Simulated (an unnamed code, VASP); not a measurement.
# CaF2 in VASP and in the unnamed code

INCAR

```
SYSTEM = CaF2
PREC = Accurate
ENCUT = 520
EDIFF = 1E-7
ISMEAR = 0
SIGMA = 0.05
LREAL = .FALSE.
LASPH = .TRUE.
NELM = 60
ALGO = Normal
ISIF = 2
LWAVE = .FALSE.
LCHARG = .FALSE.
GGA = PE
NBANDS = 19
```

File KPOINTS:

```
Automatic mesh
0
G
  8 8 8
  0 0 0
```

POSCAR

```
CaF2
1.0
    0.0000000000      2.5127500000      2.8405000000
    2.5127500000      0.0000000000      2.8405000000
    2.5127500000      2.5127500000      0.0000000000
Ca F
1 2
Direct
    0.0000000000      0.0000000000      0.0000000000
    0.2500000000      0.2500000000      0.2500000000
    0.7500000000      0.7500000000      0.7500000000
```

Input for the unnamed code:

```yaml
crystal:
  lattice:
    - [0.0, 2.51275, 2.8405]
    - [2.51275, 0.0, 2.8405]
    - [2.51275, 2.51275, 0.0]
  atoms:
    - { symbol: Ca, position: [0.0, 0.0, 0.0] }
    - { symbol: F, position: [0.25, 0.25, 0.25] }
    - { symbol: F, position: [0.75, 0.75, 0.75] }
basis:
  ecutwfc: 420
kpoints:
  mp_grid: { grid: [8, 8, 8] }
hamiltonian:
  xc: pbe
scf:
  occupations: { method: gaussian, width: 0.05 }
output:
  forces: true
  stress: true
  eigenvalues: true
  write_density: true
  write_potential: true
  elf: true
  volumetric_format: npy
```

Change from the starting cell: strain -0.080 along x and y, +0.040 along z, atoms carried along.

Alike in both runs: task single point; functional PBE; k mesh 8 × 8 × 8; occupations gaussian, width 0.05 eV; no spin polarisation.

|  | VASP | unnamed code |
| --- | --- | --- |
| version | VASP 6.6.1 | unnamed code |
| potentials or method | VASP PAW PBE potentials, release 64 (Ca_sv, F), cutoff 520 eV | scalar-relativistic, plane waves, PAW |
| valence electrons in the cell | 24 | 24 |

VASP gave:

* gap on the k mesh at the Fermi level (eV): 7.23
* least direct gap on the mesh (eV): 7.50
* pressure (GPa): 17.4
* traceless stress, the component that is largest in VASP (GPa): -11.21

Task: Estimate the unnamed code's values.

Result: gap on the k mesh at the Fermi level (eV): 7.25; least direct gap on the mesh (eV): 7.52; pressure (GPa): 16.8; traceless stress, the component that is largest in VASP (GPa): -11.35.

Cost of the runs:

- unnamed code: 3.2 s of wall time on 1 thread of an Arm Neoverse V1, started by `dft run input.yaml --threads 1 --pin off --max-ram 2560MiB --backend cpu --events-out ev --progress --plain --runs-dir out`.

Each time is that of a single run on a shared host, so it is rough. A time includes anything else that the run computed. The unnamed code was a development build. These times show the scale of the cost.
